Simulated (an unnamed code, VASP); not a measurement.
ZrC: VASP beside the unnamed code

```
CELL_PARAMETERS angstrom
0.00000 2.49366 2.49366
2.49366 0.00000 2.49366
2.49366 2.49366 0.00000
ATOMIC_POSITIONS crystal
Zr 0.00000 0.00000 0.00000
C 0.25000 0.25000 0.25000
```

Alike in both runs: task electric field gradients; functional PBE; k mesh 11 × 11 × 11; occupations fermi-dirac, width 0.03 eV; no spin polarisation.

|  | VASP | unnamed code |
| --- | --- | --- |
| version | VASP 6.6.1 | unnamed code |
| potentials or method | VASP PAW PBE potentials, release 64 (Zr_sv, C), cutoff 520 eV | all-electron PAW with datasets made for the crystal, scalar-relativistic |

VASP gave:

```
pressure (GPa) : 10.2
```

**Question.** Estimate the unnamed code's values.

**Answer.** Pressure (GPa): 10.0.

The unnamed code ran all-electron here, and VASP with PAW potentials.

How long it took:

|  | VASP | unnamed code |
| --- | --- | --- |
| wall time | not given | 8 s |
| run on | 1 core | 1 thread |
| processor | Intel Xeon (Emerald Rapids) | not recorded |
| launch command | `mpirun -np 1 vasp_std > vasp.out` | `dft run input.yaml --threads 1 --pin off --max-ram 2048MiB --backend cpu --events-out ev --progress --plain --runs-dir out` |

Each run was timed once on a shared host, so it is rough. A run may also have computed things that aren't shown. The unnamed code was a development build. These times show the scale of the cost.
